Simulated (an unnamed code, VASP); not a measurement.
## WCSe2O in VASP and in the unnamed code

Contents of INCAR:

```
SYSTEM = WCSe2O
PREC     = Accurate       ! precision mode
ENCUT    = 520            ! plane-wave cutoff, eV
EDIFF    = 1E-6           ! SCF threshold, eV
ISMEAR   = 0              ! smearing method
SIGMA    = 0.05           ! smearing width, eV
LREAL    = .FALSE.        ! projectors in reciprocal space
LASPH    = .TRUE.         ! aspherical terms in the spheres
NELM     = 120            ! most SCF steps
ALGO     = Normal         ! electronic algorithm
ISIF     = 2              ! what is computed and relaxed
LWAVE    = .FALSE.        ! write WAVECAR
LCHARG   = .FALSE.        ! write CHGCAR
LDIPOL   = .TRUE.       
IDIPOL   = 3            
DIPOL    = 0.5 0.5 0.348
GGA      = PE             ! functional
IVDW     = 12             ! dispersion correction
NBANDS   = 26             ! bands
GGA_COMPAT= .FALSE.      
NELMDL   = -8
```

File KPOINTS:

```
regular mesh
0
G
  9 9 1
  0 0 0
```

File POSCAR:

```
WCSe2O
1.0
    3.2857532504      0.0000000000      0.0000000000
   -1.6428766252      2.8455457854      0.0000000000
    0.0000000000      0.0000000000     22.5187095360
W Se O C
1 2 1 1
Direct
    0.0000000000      0.0000000000      0.2524280869
    0.3333333333      0.6666666667      0.3272261017
    0.3333333333      0.6666666667      0.1776300722
    0.3333333333      0.8333333333      0.4648894076
    0.3333333333      0.8333333333      0.5159580533
```

Input for the unnamed code:

```yaml
crystal:
  lattice:
    - [3.2857532504, 0.0, 0.0]
    - [-1.6428766252, 2.8455457854, 0.0]
    - [0.0, 0.0, 22.518709536]
  atoms:
    - { symbol: W, position: [0.0, 0.0, 0.2524280869] }
    - { symbol: Se, position: [0.3333333333, 0.6666666667, 0.3272261017] }
    - { symbol: Se, position: [0.3333333333, 0.6666666667, 0.1776300722] }
    - { symbol: O, position: [0.3333333333, 0.8333333333, 0.4648894076] }
    - { symbol: C, position: [0.3333333333, 0.8333333333, 0.5159580533] }
basis:
  ecutwfc: 420
kpoints:
  mp_grid: { grid: [9, 9, 1] }
hamiltonian:
  xc: pbe
  pseudopotentials: { kind: paw, paw: { folder: soft_1 } }
  dispersion: d3bj
scf:
  occupations: { method: gaussian, width: 0.05 }
output:
  forces: true
  eigenvalues: true
efield:
  axis: 3
  dipole_correction: true
  ramp_width: 0.04
```

Alike in both runs: task single point; functional PBE; dispersion D3(BJ); k mesh 9 × 9 × 1; occupations gaussian, width 0.05 eV; no spin polarisation.

|  | VASP | unnamed code |
| --- | --- | --- |
| version | VASP 6.6.1 | unnamed code |
| potentials or method | VASP PAW PBE potentials, release 64 (W_sv, Se, O, C), cutoff 520 eV | scalar-relativistic, plane waves, PAW |
| valence electrons in the cell | 36 | 56 |

The unnamed code gave:

| Property | Result |
| --- | --- |
| gap on the k mesh at the Fermi level (eV) | 1.13 |
| least direct gap on the mesh (eV) | 1.64 |
| rms of the force components (eV/Å) | 0.590 |

Problem. Which values does VASP return?

Solution. gap on the k mesh at the Fermi level (eV): 1.08; least direct gap on the mesh (eV): 1.58; rms of the force components (eV/Å): 0.296.

Atom by atom the forces differ by 0.296 eV/Å (rms over components). One of these differences is far larger than is usual between the two programs; its cause wasn't traced. VASP's potentials hold 36 valence electrons a cell and the unnamed code's 56, so a difference there can come from the potentials and not from the codes.

Spin-orbit coupling is off throughout. Noted on VASP's run: the standard files for N, O and F lose accuracy on very short bonds.

Time and hardware:

|  | VASP | unnamed code |
| --- | --- | --- |
| wall time | not given | 30 s |
| run on | 1 core | 1 thread |
| processor | Intel Xeon 8259CL | Arm Neoverse V2 |
| launch command | `mpirun -np 1 vasp_std > vasp.out` | `dft run input.yaml --threads 1 --pin off --max-ram 3072MiB --backend cpu --events-out ev --progress --plain --runs-dir out` |

Each run was timed once on a shared host, so it is rough. A run may also have computed things that aren't shown. The unnamed code was a development build. These times show the scale of the cost.
